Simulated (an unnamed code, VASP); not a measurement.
Given: the input of a run of VASP 6.6.1 on HfC.

Contents of POSCAR:

```
HfC
1.0
    0.0000000000      2.2935772291      2.2935772291
    2.2935772291      0.0000000000      2.2935772291
    2.2935772291      2.2935772291      0.0000000000
Hf C
1 1
Direct
    0.5000000000      0.5000000000      0.5000000000
    0.0000000000      0.0000000000      0.0000000000
```

Contents of INCAR.step1:

```
SYSTEM = HfC
PREC = Accurate
ENCUT = 520
EDIFF = 1E-5
ISMEAR = -1
SIGMA = 0.05
LREAL = .False.
LASPH = .True.
NELM = 100
ALGO = Normal
ISIF = 2
LWAVE = .True.
LCHARG = .False.
GGA = PE
NBANDS = 14
```

The input INCAR.step2:

```
SYSTEM = HfC
PREC = Accurate
ENCUT = 520
EDIFF = 1E-7
ISMEAR = -1
SIGMA = 0.05
LREAL = .False.
LASPH = .True.
NELM = 100
ALGO = Normal
ISIF = 2
LWAVE = .False.
LCHARG = .False.
GGA = PE
LHFCALC = .True.
AEXX = 0.25
PRECFOCK = Normal
ISTART = 1
NBANDS = 14
```

File KPOINTS:

```
Automatic mesh
0
Gamma
  6 6 6
  0 0 0
```

Potentials or basis: VASP PAW PBE potentials, release 64 (Hf_pv, C).

Run with:

```console
$ cat potpaw_PBE.64/Hf_pv/POTCAR potpaw_PBE.64/C/POTCAR > POTCAR
$ cp INCAR.step1 INCAR
$ mpirun -np 1 vasp_std > vasp.out
$ cp INCAR.step2 INCAR
$ mpirun -np 1 vasp_std > vasp.out
```

Task: Set up the same calculation for the unnamed code. Potentials there: unnamed-code PAW.

Result: As run (the cutoff follows the program's own potentials):

File input:

```
crystal:
  lattice:
    - [0.0, 2.2935772291, 2.2935772291]
    - [2.2935772291, 0.0, 2.2935772291]
    - [2.2935772291, 2.2935772291, 0.0]
  atoms:
    - { symbol: Hf, position: [0.5, 0.5, 0.5] }
    - { symbol: C, position: [0.0, 0.0, 0.0] }
hamiltonian:
  xc: pbe0
  pseudopotentials: { kind: paw }
kpoints:
  mp_grid: { grid: [6, 6, 6] }
scf:
  occupations: { method: fermi_dirac, width: 0.05 }
output:
  forces: true
  stress: true
  eigenvalues: true
```

Both were run:

|  | VASP | unnamed code | unnamed code less VASP |
| --- | --- | --- | --- |
| gap on the k mesh at the Fermi level (eV) | none | none | - |
| pressure (GPa) | 6.0 | 9.1 | +3.15 |

A gap of «none» marks a metal or a gap that the smearing closes. With one functional, cell and mesh, what is left measures potentials, basis and numerics. VASP's potentials hold 14 valence electrons a cell and the unnamed code's 30, so a difference there can come from the potentials and not from the codes.

The k mesh is coarse, so the values compare programs but aren't converged. Spin-orbit coupling is off throughout.

Run times:

|  | VASP | unnamed code |
| --- | --- | --- |
| wall time | not given | 21 s |
| run on | 1 core | 2 threads |
| processor | Intel Xeon 8259CL | AMD EPYC 7R13 (Zen 3) |
| GPUs | none | 1 NVIDIA H100 GPU |
| launch command | `mpirun -np 1 vasp_std > vasp.out` | not recorded |

Each run was timed once on a host shared with other jobs, which can slow it. A time includes anything else that the run computed. The unnamed code was a development build. These times show the scale of the cost.
